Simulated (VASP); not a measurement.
Here is a VASP 6.6.1 calculation.

INCAR

```
  ALGO = Normal
  EDIFF = 1E-6
  ENCUT = 500
  GGA = PE
  GGA_COMPAT = False
  ISIF = 2
  ISMEAR = 0
  LASPH = True
  LCHARG = False
  LREAL = False
  LWAVE = False
  NBANDS = 34
  NELM = 120
  PREC = Accurate
  SIGMA = 0.01
```

Contents of KPOINTS:

```
k-points
0
Gamma
  6 6 6
```

Contents of POSCAR:

```
SiS2
1.0
    4.8942473400      2.8256950192      3.2950972203
   -4.8942473400      2.8256950192      3.2950972203
    0.0000000000     -5.6513900384      3.2950972203
Si S
3 6
Direct
    0.7141729455      0.2858270545      0.5000000000
    0.5000000000      0.7141729455      0.2858270545
    0.2858270545      0.5000000000      0.7141729455
    0.7057610890      0.0000000000      0.2942389110
    0.7226612510      0.5000000000      0.2773387490
    0.5000000000      0.2773387490      0.7226612510
    0.0000000000      0.2942389110      0.7057610890
    0.2942389110      0.7057610890      0.0000000000
    0.2773387490      0.7226612510      0.5000000000
```

Potentials or basis: VASP PAW PBE potentials, release 64 (Si, S).

Command:

```bash
$ cat potpaw_PBE.64/Si/POTCAR potpaw_PBE.64/S/POTCAR > POTCAR
$ mpirun -np 1 vasp_std > vasp.out
```

Q: Estimate the largest force.

A: 0.033 eV/Å.

Q: Estimate the pressure.

A: -0.2 GPa.

Q: What does it give for the band gap on the k mesh?

A: 1.50 eV (least direct gap 1.61 eV).

Forces on the atoms (eV/Å):
```
Si   0.005  0.000  0.000
Si  -0.002  0.004  0.000
Si  -0.002 -0.004  0.000
S   -0.010 -0.017  0.000
S   -0.017 -0.029  0.000
S   -0.017  0.029  0.000
S   -0.010  0.017  0.000
S    0.020  0.000  0.000
S    0.033  0.000  0.000
```

A k mesh can miss the band edges.

Run time: the PBE single point behind this (9 atoms in its input) took 7 min of wall time on one MPI rank of virtual AMD Turin. The host was shared, so the time is rough.
